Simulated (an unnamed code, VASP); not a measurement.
**One calculation of Ga2P2H, two programs**

```
CELL_PARAMETERS angstrom
7.76242 0.00000 0.00000
-3.88121 6.72245 0.00000
0.00000 0.00000 18.39681
ATOMIC_POSITIONS crystal
Ga 0.16667 0.33333 0.23900
Ga 0.16667 0.83333 0.23900
Ga 0.66667 0.33333 0.23900
Ga 0.66667 0.83333 0.23900
P 0.33333 0.16667 0.21743
P 0.33333 0.66667 0.21743
P 0.83333 0.16667 0.21743
P 0.83333 0.66667 0.21743
H 0.41688 0.58312 0.26346
H 0.58312 0.41688 0.26346
```

Alike in both runs: task single point; functional PBE; dispersion D3(BJ); k mesh 6 × 6 × 1; occupations gaussian, width 0.05 eV; no spin polarisation.

|  | VASP | unnamed code |
| --- | --- | --- |
| version | VASP 6.6.1 | unnamed code |
| potentials or method | VASP PAW PBE potentials, release 64 (Ga_d, P, H) | scalar-relativistic, plane waves, PAW |
| plane-wave cutoff (eV) | 400 | 420 |
| valence electrons in the cell | 74 | 74 |

```tsv
	VASP	unnamed code	unnamed code less VASP
gap on the k mesh at the Fermi level (eV)	none	none	-
rms of the force components (eV/Å)	2.953	3.027	+0.0744
work function, face that differs most (eV)	4.08	4.08	+0.004
```

Atom by atom the forces differ by 0.078 eV/Å (rms over components). A gap of «none» marks a metal or a gap that the smearing closes.

Cost of the runs:

- unnamed code: 51 s of wall time on 1 thread of an Arm Neoverse V2, started by `dft run input.yaml --threads 1 --pin off --max-ram 3072MiB --backend cpu --events-out ev --progress --plain --runs-dir out`.

Each time is that of a single run on a host shared with other jobs, which can slow it. A run may also have computed things that aren't shown. The unnamed code was a development build.
